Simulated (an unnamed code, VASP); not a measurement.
**TiC: VASP beside the unnamed code**

File INCAR:

```
SYSTEM = TiC
PREC     = Accurate       ! precision mode
ENCUT    = 520            ! plane-wave cutoff, eV
EDIFF    = 1E-6           ! SCF threshold, eV
ISMEAR   = 0              ! smearing method
SIGMA    = 0.15           ! smearing width, eV
LREAL    = .False.        ! projectors in reciprocal space
LASPH    = .True.         ! aspherical terms in the spheres
NELM     = 100            ! most SCF steps
ALGO     = Fast           ! electronic algorithm
ISIF     = 2              ! what is computed and relaxed
LWAVE    = .False.        ! write WAVECAR
LCHARG   = .False.        ! write CHGCAR
GGA      = PS             ! functional
NBANDS   = 24             ! bands
```

KPOINTS

```
regular mesh
0
Gamma
  20 20 14
  0 0 0
```

POSCAR

```
TiC
1.0
    0.0000000000     -2.1466854843     -2.1466854843
    0.0000000000      2.1466854843     -2.1466854843
    4.2933709686      0.0000000000      0.0000000000
Ti C
2 2
Direct
    0.5025014151      0.4974985849      0.5000000000
   -0.0025014151      0.0025014151      0.0000000000
    0.5407605123      0.4592394877      0.0000000000
   -0.0407605123      0.0407605123      0.5000000000
```

Input for the unnamed code:

```yaml
crystal:
  lattice:
    - [0.0, -2.1466854843, -2.1466854843]
    - [0.0, 2.1466854843, -2.1466854843]
    - [4.2933709686, 0.0, 0.0]
  atoms:
    - { symbol: Ti, position: [0.5025014151, 0.4974985849, 0.5] }
    - { symbol: Ti, position: [-0.0025014151, 0.0025014151, 0.0] }
    - { symbol: C, position: [0.5407605123, 0.4592394877, 0.0] }
    - { symbol: C, position: [-0.0407605123, 0.0407605123, 0.5] }
basis:
  ecutwfc: 420
kpoints:
  mp_grid: { grid: [20, 20, 14] }
hamiltonian:
  xc: pbesol
scf:
  occupations: { method: gaussian, width: 0.15 }
output:
  forces: true
  stress: true
  eigenvalues: true
```

Change from the starting cell: mode 7 (538.5 1/cm) frozen in, largest displacement +0.175 Å.

Alike in both runs: task single point; functional PBEsol; k mesh 20 × 20 × 14; occupations gaussian, width 0.15 eV; no spin polarisation.

```csv
,VASP,unnamed code
version,VASP 6.6.1,unnamed code
potentials or method,"VASP PAW PBE potentials, release 64 (Ti_sv, C)","scalar-relativistic, plane waves, PAW"
plane-wave cutoff (eV),520,420
valence electrons in the cell,32,32
```

The unnamed code gave:

* gap on the k mesh at the Fermi level (eV): none
* pressure (GPa): 4.5
* traceless stress, the component that is largest in VASP (GPa): 7.84
* rms of the force components (eV/Å): 1.082

Estimate VASP's values.

gap on the k mesh at the Fermi level (eV): none; pressure (GPa): 4.7; traceless stress, the component that is largest in VASP (GPa): 7.90; rms of the force components (eV/Å): 1.087.

VASP's potentials were made for PBE, not for PBEsol. Atom by atom the forces differ by 0.007 eV/Å (rms over components). A gap of «none» marks a metal or a gap that the smearing closes.

Run times:

- unnamed code: 18 s of wall time on 2 threads of an Arm Neoverse V2, started by `dft run input.yaml --threads 2 --pin off --max-ram 5120MiB --backend cpu --events-out ev --progress --plain --runs-dir out`.

Each time is that of a single run on a host shared with other jobs, which can slow it. A run may also have computed things that aren't shown. The unnamed code was a development build.
